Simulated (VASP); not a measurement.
# SiW12 in VASP: single point with PBE+D3(BJ)

Aim: the single point of SiW12 with PBE+D3(BJ).

All numbers are computed with VASP 6.6.1; they aren't measurements. Logs are shortened: lines on timing, memory, paths and dates and some standing lists are left out, and cuts for length are marked.

## (1) The cell of the first run

The cell holds a slab with vacuum, 13 atoms: a = 5.664 Å, b = 5.664 Å, c = 21.150 Å, α = 90.00°, β = 90.00°, γ = 90.00°.

## (2) Single point, PBE+D3(BJ)

INCAR

```
ALGO = Normal
DIPOL = 0.5 0.5 0.302
EDIFF = 1E-6
ENCUT = 520
GGA = PE
IDIPOL = 3
ISIF = 2
ISMEAR = 0
IVDW = 12
LASPH = True
LCHARG = False
LDIPOL = True
LREAL = False
LWAVE = False
NBANDS = 98
NELM = 60
PREC = Accurate
SIGMA = 0.1
```

KPOINTS

```
k-points
0
Gamma
  5 5 1
```

POSCAR

```
SiW12
1.0
    5.6644156868      0.0000000000      0.0000000000
    0.0000000000      5.6644156868      0.0000000000
    0.0000000000      0.0000000000     21.1500668291
W Si
12 1
Direct
    0.2500000000      0.2500000000      0.1891246979
    0.2500000000      0.7500000000      0.1891246979
    0.7500000000      0.2500000000      0.1891246979
    0.7500000000      0.7500000000      0.1891246979
    0.0000000000      0.0000000000      0.2848852803
    0.0000000000      0.5000000000      0.2848852803
    0.5000000000      0.0000000000      0.2848852803
    0.5000000000      0.5000000000      0.2848852803
    0.2500000000      0.2500000000      0.3806166143
    0.2500000000      0.7500000000      0.3806166143
    0.7500000000      0.2500000000      0.3806166143
    0.7500000000      0.7500000000      0.3806166143
    0.2500000000      0.2500000000      0.5130039029
```

Potentials or basis: VASP PAW PBE potentials, release 64 (W_sv, Si).

Command:

```
$ cat potpaw_PBE.64/W_sv/POTCAR potpaw_PBE.64/Si/POTCAR > POTCAR
$ mpirun -np 1 vasp_std > vasp.out
```

OUTCAR:

```text
EDIFF = 1E-6
   ENCUT = 520
   GGA = PE
   ISIF = 2
   ISMEAR = 0
   IVDW = 12
   LASPH = True
   LREAL = False
   NELM = 60
   PREC = Accurate
 IVDW          = 12

 ion  position               nearest neighbor table
   1  0.250  0.250  0.189-   2 2.83   3 2.83   2 2.83   3 2.83   7 2.85   8 2.85   5 2.85   6 2.85

   2  0.250  0.750  0.189-   1 2.83   4 2.83   1 2.83   4 2.83   7 2.85   8 2.85   5 2.85   6 2.85

   3  0.750  0.250  0.189-   1 2.83   4 2.83   4 2.83   1 2.83   7 2.85   8 2.85   5 2.85   6 2.85

   4  0.750  0.750  0.189-   2 2.83   3 2.83   3 2.83   2 2.83   7 2.85   8 2.85   5 2.85   6 2.85

   5  0.000  0.000  0.285-   6 2.83   7 2.83   6 2.83   7 2.83  11 2.85  12 2.85   9 2.85  10 2.85
                             1 2.85   2 2.85   3 2.85   4 2.85
   6  0.000  0.500  0.285-   5 2.83   8 2.83   5 2.83   8 2.83  11 2.85  12 2.85   9 2.85  10 2.85
                             1 2.85   2 2.85   3 2.85   4 2.85
   7  0.500  0.000  0.285-   5 2.83   8 2.83   8 2.83   5 2.83  11 2.85  12 2.85   9 2.85  10 2.85
                             1 2.85   2 2.85   3 2.85   4 2.85
   8  0.500  0.500  0.285-   6 2.83   7 2.83   7 2.83   6 2.83  11 2.85  12 2.85   9 2.85  10 2.85
                             1 2.85   2 2.85   3 2.85   4 2.85
   9  0.250  0.250  0.381-  13 2.80  11 2.83  10 2.83  10 2.83  11 2.83   6 2.85   7 2.85   8 2.85
                             5 2.85
  10  0.250  0.750  0.381-   9 2.83  12 2.83   9 2.83  12 2.83   5 2.85   6 2.85   7 2.85   8 2.85

  11  0.750  0.250  0.381-   9 2.83  12 2.83  12 2.83   9 2.83   5 2.85   6 2.85   7 2.85   8 2.85

  12  0.750  0.750  0.381-  10 2.83  11 2.83  11 2.83  10 2.83   5 2.85   6 2.85   7 2.85   8 2.85

  13  0.250  0.250  0.513-   9 2.80

  LATTYP: Found a simple tetragonal cell.
 ALAT       =     5.6644156868
 C/A-ratio  =     3.7338479375

  Lattice vectors:

 A1 = (   5.6644156868,   0.0000000000,   0.0000000000)
 A2 = (   0.0000000000,   5.6644156868,   0.0000000000)
 A3 = (   0.0000000000,   0.0000000000,  21.1500668291)

Analysis of symmetry for initial positions (statically):
=====================================================================
 Subroutine PRICEL returns:
 Original cell was already a primitive cell.

 Routine SETGRP: Setting up the symmetry group for a
 simple tetragonal supercell.

 Subroutine GETGRP returns: Found  8 space group operations
 (whereof  2 operations were pure point group operations)
 out of a pool of 16 trial point group operations.

The static configuration has the point symmetry C_1h.
 The point group associated with its full space group is C_4v.

Analysis of symmetry for dynamics (positions and initial velocities):
=====================================================================
 Subroutine PRICEL returns:
 Original cell was already a primitive cell.

 Routine SETGRP: Setting up the symmetry group for a
 simple tetragonal supercell.

 Subroutine GETGRP returns: Found  8 space group operations
 (whereof  2 operations were pure point group operations)
 out of a pool of 16 trial point group operations.

The dynamic configuration has the point symmetry C_1h.
 The point group associated with its full space group is C_4v.

 Subroutine INISYM returns: Found  8 space group operations
 (whereof  2 operations are pure point group operations),
 and found     1 'primitive' translations

----------------------------------------------------------------------------------------

                                     Primitive cell

  volume of cell :     678.6127

  direct lattice vectors                    reciprocal lattice vectors
     5.664415687  0.000000000  0.000000000     0.176540716  0.000000000  0.000000000
     0.000000000  5.664415687  0.000000000     0.000000000  0.176540716  0.000000000
     0.000000000  0.000000000 21.150066829     0.000000000  0.000000000  0.047281174

  length of vectors
     5.664415687  5.664415687 21.150066829     0.176540716  0.176540716  0.047281174

  position of ions in fractional coordinates (direct lattice)
     0.250000000  0.250000000  0.189124698
     0.250000000  0.750000000  0.189124698
     0.750000000  0.250000000  0.189124698
     0.750000000  0.750000000  0.189124698
     0.000000000  0.000000000  0.284885280
     0.000000000  0.500000000  0.284885280
     0.500000000  0.000000000  0.284885280
     0.500000000  0.500000000  0.284885280
     0.250000000  0.250000000  0.380616614
     0.250000000  0.750000000  0.380616614
     0.750000000  0.250000000  0.380616614
     0.750000000  0.750000000  0.380616614
     0.250000000  0.250000000  0.513003903

  ion indices of the primitive-cell ions
   primitive index   ion index
                 1           1
                 2           2
                 3           3
                 4           4
                 5           5
                 6           6
                 7           7
                 8           8
                 9           9
                10          10
                11          11
                12          12
                13          13

----------------------------------------------------------------------------------------

 KPOINTS: k-points

Automatic generation of k-mesh.
 Grid dimensions read from file:
 generate k-points for:    5    5    1

 Generating k-lattice:

  Cartesian coordinates                     Fractional coordinates (reciprocal lattice)
     0.035308143  0.000000000  0.000000000     0.200000000  0.000000000  0.000000000
     0.000000000  0.035308143  0.000000000     0.000000000  0.200000000  0.000000000
     0.000000000  0.000000000  0.047281174     0.000000000  0.000000000  1.000000000

  Length of vectors
     0.035308143  0.035308143  0.047281174

  Shift w.r.t. Gamma in fractional coordinates (k-lattice)
     0.000000000  0.000000000  0.000000000

 Subroutine IBZKPT returns following result:
 ===========================================

 Found      6 irreducible k-points:

 Following reciprocal coordinates:
            Coordinates               Weight
  0.000000  0.000000  0.000000      1.000000
  0.200000  0.000000  0.000000      4.000000
  0.400000  0.000000  0.000000      4.000000
  0.200000  0.200000  0.000000      4.000000
  0.400000  0.200000  0.000000      8.000000
  0.400000  0.400000  0.000000      4.000000
   k-points           NKPTS =      6   k-points in BZ     NKDIM =      6   number of bands    NBANDS=     98
   number of dos      NEDOS =    301   number of ions     NIONS =     13
   total plane-waves  NPLWV = 282240
   dimension x,y,z NGX =    42 NGY =   42 NGZ =  160
   dimension x,y,z NGXF=    84 NGYF=   84 NGZF=  320
   ions per type =              12   1
   NGX,Y,Z   is equivalent  to a cutoff of  12.33, 12.33, 12.58 a.u.
   NGXF,Y,Z  is equivalent  to a cutoff of  24.65, 24.65, 25.15 a.u.
 SYSTEM =  unknown system
   PREC   = accura    normal or accurate (medium, high low for compatibility)
   ISTART =      0    job   : 0-new  1-cont  2-samecut
   ICHARG =      2    charge: 1-file 2-atom 10-const
   ISPIN  =      1    spin polarized calculation?
   LNONCOLLINEAR =      F non collinear calculations
   LSORBIT =      F    spin-orbit coupling
   LASPH  =      T    aspherical Exc in radial PAW
   ENCUT  =  520.0 eV  38.22 Ry    6.18 a.u.  10.53 10.53 39.33*2*pi/ulx,y,z
   NELM   =     60;   NELMIN=  2; NELMDL= -5     # of ELM steps
   EDIFF  = 0.1E-05   stopping-criterion for ELM
   LREAL  =      F    real-space projection
   EDIFFG = 0.1E-04   stopping-criterion for IOM
   NSW    =      0    number of steps for IOM
   IBRION =     -1    ionic relax: 0-MD 1-quasi-New 2-CG
   NFREE  =      0    steps in history (QN), initial steepest desc. (CG)
   ISIF   =      2    stress and relaxation
   ISYM   =      2    0-nonsym 1-usesym 2-fastsym
   POTIM  = 0.5000    time-step for ionic-motion
   TEBEG  =    0.0;   TEEND  =   0.0 temperature during run
   PSTRESS=    0.0 pullay stress
   NELECT =     172.0000    total number of electrons
   NUPDOWN=      -1.0000    fix difference up-down
   EMIN   =  10.00;   EMAX   =-10.00  energy-range for DOS
   EFERMI =   0.00;   METHOD = LEGACY
   ISMEAR =     0;   SIGMA  =   0.10  broadening in eV -4-tet -1-fermi 0-gaus
   EFERMI_NEDOS =   21; number of points for ismear=-14 and -15
   IALGO  =     38    algorithm
   IMIX   =      4    mixing-type and parameters
     AMIX     =   0.40;   BMIX     =  1.00
     AMIX_MAG =   1.60;   BMIX_MAG =  1.00
  volume/ion in A,a.u.               =      52.20       352.27
  Fermi-wavevector in a.u.,A,eV,Ry     =   1.036041  1.957834 14.604238  1.073381
  Thomas-Fermi vector in A             =   2.170413
   LORBIT       =      0    0 simple, 1 ext, 2 COOP (PROOUT), +10 PAW based schemes
   GGA     = PE    functional components
   LHFCALC =     F    Hartree Fock is set to
   AEXX    =    0.0000 exact exchange contribution
   IVDW    =    12    specifies the selected vdW correction
   LEPSILON=     F    determine dielectric tensor
   LRPA    =     F    only Hartree local field effects (RPA)
 non-spin polarized calculation
 Gauss-broadening in eV      SIGMA  =   0.10
  energy-cutoff  :      520.00
  volume of cell :      678.61
 maximum number of plane-waves:     18347
 NGX is ok and might be reduce to    42

 dipolmoment           0.000000      0.000000      0.030401 electrons x Angstroem

 number of electron     171.9999987 magnetization

 dipolmoment           0.000000      0.000000     -0.016246 electrons x Angstroem

 Free energy of the ion-electron system (eV)
  ---------------------------------------------------
  ext. energy  EPLUGINS =         0.00000000
  ---------------------------------------------------
  free energy    TOTEN  =      -140.65303843 eV

  energy without entropy =     -140.53762949  energy(sigma->0) =     -140.59533396

 E-fermi :   0.2749     XC(G=0):  -5.4113

 val. band max:        0.2689724506   @ k =   0.2000   0.0000   0.0000
 cond. band min:       0.3077642002   @ k =   0.2000   0.0000   0.0000
 fundamental gap:      0.0387917496
 Fermi energy:         0.2749358930

 k-point     1 :       0.0000    0.0000    0.0000
  band No.  band energies     occupation
      1     -73.6813      2.00000
      2     -73.6593      2.00000
      3     -73.6084      2.00000
      4     -73.5849      2.00000
      5     -73.5562      2.00000
      6     -73.5489      2.00000
[... 90 lines left out ...]
     97       2.1042      0.00000
     98       2.1142      0.00000

 k-point     2 :       0.2000    0.0000    0.0000
  band No.  band energies     occupation
      1     -73.6780      2.00000
      2     -73.6599      2.00000
      3     -73.6042      2.00000
      4     -73.5864      2.00000
      5     -73.5592      2.00000
      6     -73.5480      2.00000
[... 90 lines left out ...]
     97       1.8668      0.00000
     98       1.9730      0.00000

 k-point     3 :       0.4000    0.0000    0.0000
  band No.  band energies     occupation
      1     -73.6706      2.00000
      2     -73.6629      2.00000
      3     -73.5940      2.00000
      4     -73.5890      2.00000
      5     -73.5705      2.00000
      6     -73.5411      2.00000
[... 90 lines left out ...]
     97       1.4628      0.00000
     98       1.6939      0.00000

 k-point     4 :       0.2000    0.2000    0.0000
  band No.  band energies     occupation
      1     -73.6750      2.00000
      2     -73.6601      2.00000
      3     -73.6001      2.00000
      4     -73.5880      2.00000
      5     -73.5577      2.00000
      6     -73.5512      2.00000
[... 90 lines left out ...]
     97       1.8846      0.00000
     98       1.9560      0.00000

 k-point     5 :       0.4000    0.2000    0.0000
  band No.  band energies     occupation
      1     -73.6683      2.00000
      2     -73.6621      2.00000
      3     -73.5931      2.00000
      4     -73.5877      2.00000
      5     -73.5667      2.00000
      6     -73.5455      2.00000
[... 90 lines left out ...]
     97       1.4293      0.00000
     98       1.5258      0.00000

 k-point     6 :       0.4000    0.4000    0.0000
  band No.  band energies     occupation
      1     -73.6637      2.00000
      2     -73.6613      2.00000
      3     -73.5956      2.00000
      4     -73.5790      2.00000
      5     -73.5580      2.00000
      6     -73.5543      2.00000
[... 90 lines left out ...]
     97       1.2308      0.00000
     98       1.3271      0.00000

------------------------ aborting loop because EDIFF is reached ----------------------------------------

 vacuum level on the upper side and lower side of the slab       (xc-potential included)        -0.194        -0.080

 Edisp (eV)   -5.16693

 E8    (eV) :    -2.7374

  FORCE on cell =-STRESS in cart. coord.  units (eV):
  Direction    XX          YY          ZZ          XY          YZ          ZX
  --------------------------------------------------------------------------------------
  -------------------------------------------------------------------------------------
  Total     -35.25414   -35.25414    -7.71100    -0.00000     0.00000     0.00000
  in kB     -83.23361   -83.23361   -18.20536    -0.00000     0.00000     0.00000
  external pressure =      -61.56 kB  Pullay stress =        0.00 kB

 VOLUME and BASIS-vectors are now :
 -----------------------------------------------------------------------------
  energy-cutoff  :      520.00
  volume of cell :      678.61
      direct lattice vectors                 reciprocal lattice vectors
     5.664415687  0.000000000  0.000000000     0.176540716  0.000000000  0.000000000
     0.000000000  5.664415687  0.000000000     0.000000000  0.176540716  0.000000000
     0.000000000  0.000000000 21.150066829     0.000000000  0.000000000  0.047281174

 POSITION                                       TOTAL-FORCE (eV/Angst)
 -----------------------------------------------------------------------------------
      1.41610      1.41610      4.00000        -0.000000     -0.000000      0.299659
      1.41610      4.24831      4.00000        -0.000000     -0.000000      0.035720
      4.24831      1.41610      4.00000        -0.000000     -0.000000      0.035720
      4.24831      4.24831      4.00000        -0.000000      0.000000      0.056924
      0.00000      0.00000      6.02534        -0.177046     -0.177046     -0.288445
      0.00000      2.83221      6.02534        -0.177046      0.177046     -0.288445
      2.83221      0.00000      6.02534         0.177046     -0.177046     -0.288445
      2.83221      2.83221      6.02534         0.177046      0.177046     -0.288445
      1.41610      1.41610      8.05007        -0.000000     -0.000000      2.457872
      1.41610      4.24831      8.05007        -0.000000     -0.000000      0.541755
      4.24831      1.41610      8.05007        -0.000000     -0.000000      0.541755
      4.24831      4.24831      8.05007        -0.000000      0.000000      0.082647
      1.41610      1.41610     10.85007        -0.000000     -0.000000     -2.898271
 -----------------------------------------------------------------------------------
    total drift:                                0.000000      0.000000     -0.000661

  FREE ENERGIE OF THE ION-ELECTRON SYSTEM (eV)
  ---------------------------------------------------
  free  energy   TOTEN  =      -145.8199727589 eV

  energy  without entropy=     -145.7045638123  energy(sigma->0) =     -145.76226829

 vacuum level on the upper side and lower side of the slab         4.695         4.821
```

Wall time 27 min (1 thread of Intel Xeon (Emerald Rapids), shared host); peak memory 0.76 GiB.

What came out:

| Quantity | Value |
| --- | --- |
| Free energy | -145.8200 eV |
| Largest force | 2.898 eV/Å |
| Band gap on the k mesh | zero (bands 86 and 87 overlap by 0.31 eV) |
| Dispersion energy per atom | -0.397 eV |

Forces in eV/Å, atoms in the order of the input:
```
W    0.000  0.000  0.300
W    0.000  0.000  0.036
W    0.000  0.000  0.036
W    0.000  0.000  0.057
W   -0.177 -0.177 -0.288
W   -0.177  0.177 -0.288
W    0.177 -0.177 -0.288
W    0.177  0.177 -0.288
W    0.000  0.000  2.458
W    0.000  0.000  0.542
W    0.000  0.000  0.542
W    0.000  0.000  0.083
Si   0.000  0.000 -2.898
```

Caveat: spin-orbit coupling is left out, which moves the levels of the heavy elements.

The gap in the log of VASP goes by the Fermi energy; the results here count the filled bands.